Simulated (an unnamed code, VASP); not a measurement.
**Mg4Ge3N in VASP and in the unnamed code**

The input INCAR:

```
  PREC = Accurate
  ENCUT = 600
  EDIFF = 1E-6
  ISMEAR = 0
  SIGMA = 0.1
  LREAL = False
  LASPH = True
  NELM = 100
  ALGO = Normal
  ISIF = 3
  LWAVE = False
  LCHARG = False
  GGA = PE
  IBRION = 2
  NSW = 80
  EDIFFG = -0.001
```

Contents of KPOINTS:

```
Automatic mesh
0
Gamma
  12 12 2
```

File POSCAR:

```
Mg4Ge3N
1.0
    3.1987021696      0.0000000000      0.0000000000
   -1.5993510848      2.7701573380      0.0000000000
    0.0000000000      0.0000000000     15.7856162799
Mg Ge N
4 3 1
Direct
    0.6666666667      0.3333333333      0.9341651751
    0.3333333333      0.6666666667      0.0658348249
    0.6666666667      0.3333333333      0.6414513896
    0.3333333333      0.6666666667      0.3585486104
    0.0000000000      0.0000000000      0.5000000000
    0.6666666667      0.3333333333      0.2208258383
    0.3333333333      0.6666666667      0.7791741617
    0.0000000000      0.0000000000      0.0000000000
```

Input for the unnamed code:

```yaml
crystal:
  lattice:
    - [3.1987021696, 0.0, 0.0]
    - [-1.5993510848, 2.770157338, 0.0]
    - [0.0, 0.0, 15.7856162799]
  atoms:
    - { symbol: Mg, position: [0.6666666667, 0.3333333333, 0.9341651751] }
    - { symbol: Mg, position: [0.3333333333, 0.6666666667, 0.0658348249] }
    - { symbol: Mg, position: [0.6666666667, 0.3333333333, 0.6414513896] }
    - { symbol: Mg, position: [0.3333333333, 0.6666666667, 0.3585486104] }
    - { symbol: Ge, position: [0.0, 0.0, 0.5] }
    - { symbol: Ge, position: [0.6666666667, 0.3333333333, 0.2208258383] }
    - { symbol: Ge, position: [0.3333333333, 0.6666666667, 0.7791741617] }
    - { symbol: "N", position: [0.0, 0.0, 0.0] }
basis:
  ecutwfc: 420
kpoints:
  mp_grid: { grid: [12, 12, 2] }
hamiltonian:
  xc: pbe
scf:
  occupations: { method: gaussian, width: 0.1 }
output:
  forces: true
  stress: true
  eigenvalues: true
  write_density: true
  write_potential: true
  elf: true
  volumetric_format: npy
relax:
  adjacent_minimum: "off"
  f_tol: 0.001
  max_steps: 60
  cell: { stress_tol: 0.01 }
```

Alike in both runs: task relaxation of cell and atoms; functional PBE; k mesh 12 × 12 × 2; occupations gaussian, width 0.1 eV; no spin polarisation.

|  | VASP | unnamed code |
| --- | --- | --- |
| version | VASP 6.6.1 | unnamed code |
| potentials or method | VASP PAW PBE potentials, release 64 (Mg, Ge_d, N) | scalar-relativistic, plane waves, PAW |
| plane-wave cutoff (eV) | 600 | 420 |
| valence electrons in the cell | 55 | 87 |

The unnamed code gave:

| Quantity | Value |
| --- | --- |
| gap on the k mesh at the Fermi level, each at its own relaxed structure (eV) | none |
| relaxed volume (Å³/atom) | 17.48 |
| relaxed length of the cell vector where the two differ most in proportion (Å) | 15.787 |

Question: Estimate VASP's values.

Answer: gap on the k mesh at the Fermi level, each at its own relaxed structure (eV): none; relaxed volume (Å³/atom): 17.44; relaxed length of the cell vector where the two differ most in proportion (Å): 15.765.

A gap of «none» marks a metal or a gap that the smearing closes. VASP's potentials hold 55 valence electrons a cell and the unnamed code's 87, so a difference there can come from the potentials and not from the codes.

How long it took:

- unnamed code: 15 s of wall time on 3 threads of an Intel Xeon Platinum 8488C (Sapphire Rapids), started by `dft run input.yaml --threads 3 --pin off --max-ram 7680MiB --backend cpu --events-out ev --progress --plain --runs-dir out`.

Each run was timed once on a shared host, so it is rough. The unnamed code's time covers its whole relaxation, of 4 steps. The unnamed code was a development build.
